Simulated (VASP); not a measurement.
Here is a VASP 6.6.1 calculation.

Contents of INCAR:

```
  PREC = Accurate
  ENCUT = 500
  EDIFF = 1E-8
  ISMEAR = 0
  SIGMA = 0.01
  LREAL = F
  LASPH = T
  NELM = 120
  ALGO = Normal
  ISIF = 2
  LWAVE = F
  LCHARG = F
  GGA = PE
  NBANDS = 11
  IBRION = 8
  NSW = 1
  LEPSILON = T
  GGA_COMPAT = F
```

KPOINTS

```
regular mesh
0
Gamma
  10 10 10
```

The input POSCAR:

```
BP
1.0
    0.0000000000      2.1394742201      2.1394742201
    2.1394742201      0.0000000000      2.1394742201
    2.1394742201      2.1394742201      0.0000000000
B P
1 1
Direct
    0.0000000000      0.0000000000      0.0000000000
    0.2500000000      0.2500000000      0.2500000000
```

Potentials or basis: VASP PAW PBE potentials, release 64 (B, P).

Launch:

```sh
$ cat potpaw_PBE.64/B/POTCAR potpaw_PBE.64/P/POTCAR > POTCAR
$ mpirun -np 1 vasp_std > vasp.out
```

(1) Estimate the electronic dielectric tensor (diagonal).

(2) Predict the Born charges (mean of the diagonal).

(3) What does it give for the highest phonon frequency at Γ, LO-TO splitting left out?

Results:

(1) 9.30.

(2) B -1.08; P +1.08 e.

(3) 956 cm⁻¹.

Caveat: the cell stands under pressure or tension, which shifts response properties.

Timing: the PBE phonon run behind this took 2.6 min of wall time on one MPI rank of Intel Xeon 8481C. The host was shared with other jobs.
